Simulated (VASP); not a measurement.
Ta12F, 13 atoms in the cell. The cell holds a slab with vacuum, 13 atoms: a = 5.634 Å, b = 5.634 Å, c = 21.444 Å, α = 90.00°, β = 90.00°, γ = 109.47°. 

| Item | Value |
| --- | --- |
| Program | VASP 6.6.1 |
| Task | single point |
| Functional | LDA |
| Potentials or basis | VASP PAW LDA potentials, release 64 (Ta_pv, F) |
| Cutoff | 520 eV |
| k mesh | 5 × 5 × 1 |
| Occupations | gaussian, width 0.1 eV |
| Spin | collinear spin |
| Starting moments | [0.0, 0.0, 0.0, 0.0, 0.0, 0.0, 0.0, 0.0, 0.0, 0.0, 0.0, 0.0, 1.0] μB |
| Dipole correction | yes |
| Further INCAR settings | ALGO = Normal; EDIFF = 1e-06; NBANDS = 86; NELMDL = -8 |

Potentials or basis: VASP PAW LDA potentials, release 64 (Ta_pv, F).

Command:

```bash
$ cat potpaw_LDA.64/Ta_pv/POTCAR potpaw_LDA.64/F/POTCAR > POTCAR
$ mpirun -np 4 vasp_std > vasp.out
```

Hardware: 4 MPI ranks on Intel(R) Xeon(R) Platinum 8259CL CPU @ 2.50GHz (Skylake/Cascade Lake), on a shared host.

Task: Estimate the wall time of this run.

Result: Wall time 21 min on 4 MPI ranks on Intel(R) Xeon(R) Platinum 8259CL CPU @ 2.50GHz (Skylake/Cascade Lake), on a shared host, peak memory 0.99 GiB a rank. Counts: scf iterations 35, k points 9.
